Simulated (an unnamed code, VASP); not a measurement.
Two plane-wave programs on Sr

INCAR

```
PREC = Accurate ; ENCUT = 520
EDIFF = 1E-6 ; ISMEAR = 0
SIGMA = 0.03 ; LREAL = False
LASPH = True ; NELM = 60
ALGO = Normal ; ISIF = 2
LWAVE = False ; LCHARG = False
GGA = PS ; NBANDS = 11
```

The input KPOINTS:

```
regular mesh
0
Gamma
  10 10 10
```

Contents of POSCAR:

```
Sr
1.0
    0.0000000000      3.1944675000      3.0423500000
    2.8902325000      0.0000000000      3.0423500000
    2.8902325000      3.1944675000      0.0000000000
Sr
1
Direct
    0.0000000000      0.0000000000      0.0000000000
```

Input for the unnamed code:

```yaml
crystal:
  lattice:
    - [0.0, 3.1944675, 3.04235]
    - [2.8902325, 0.0, 3.04235]
    - [2.8902325, 3.1944675, 0.0]
  atoms:
    - { symbol: Sr, position: [0.0, 0.0, 0.0] }
basis:
  ecutwfc: 420
kpoints:
  mp_grid: { grid: [10, 10, 10] }
hamiltonian:
  xc: pbesol
scf:
  occupations: { method: gaussian, width: 0.03 }
output:
  forces: true
  stress: true
  eigenvalues: true
```

Change from the starting cell: strain -0.0500 x Voigt [1, -1, 0, 0, 0, 0], atoms carried along.

Alike in both runs: task single point; functional PBEsol; k mesh 10 × 10 × 10; occupations gaussian, width 0.03 eV; no spin polarisation.

|  | VASP | unnamed code |
| --- | --- | --- |
| version | VASP 6.6.1 | unnamed code |
| potentials or method | VASP PAW PBE potentials, release 64 (Sr_sv) | scalar-relativistic, plane waves, PAW |
| plane-wave cutoff (eV) | 520 | 420 |
| valence electrons in the cell | 10 | 10 |

VASP gave:

| Quantity | Value |
| --- | --- |
| gap on the k mesh at the Fermi level (eV) | none |
| pressure (GPa) | -0.9 |
| traceless stress, the component that is largest in VASP (GPa) | -0.26 |

**Question.** What did the unnamed code give for the same quantities?

**Answer.** gap on the k mesh at the Fermi level (eV): none; pressure (GPa): -0.9; traceless stress, the component that is largest in VASP (GPa): -0.27.

VASP's potentials were made for PBE, not for PBEsol. A gap of «none» marks a metal or a gap that the smearing closes.

Run times:

- unnamed code: 4 s of wall time on 1 thread of an Arm Neoverse V1, started by `dft run input.yaml --threads 1 --pin off --max-ram 2560MiB --backend cpu --events-out ev --progress --plain --runs-dir out`.

Each run was timed once on a shared host, so it is rough. A time includes anything else that the run computed. The unnamed code was a development build.
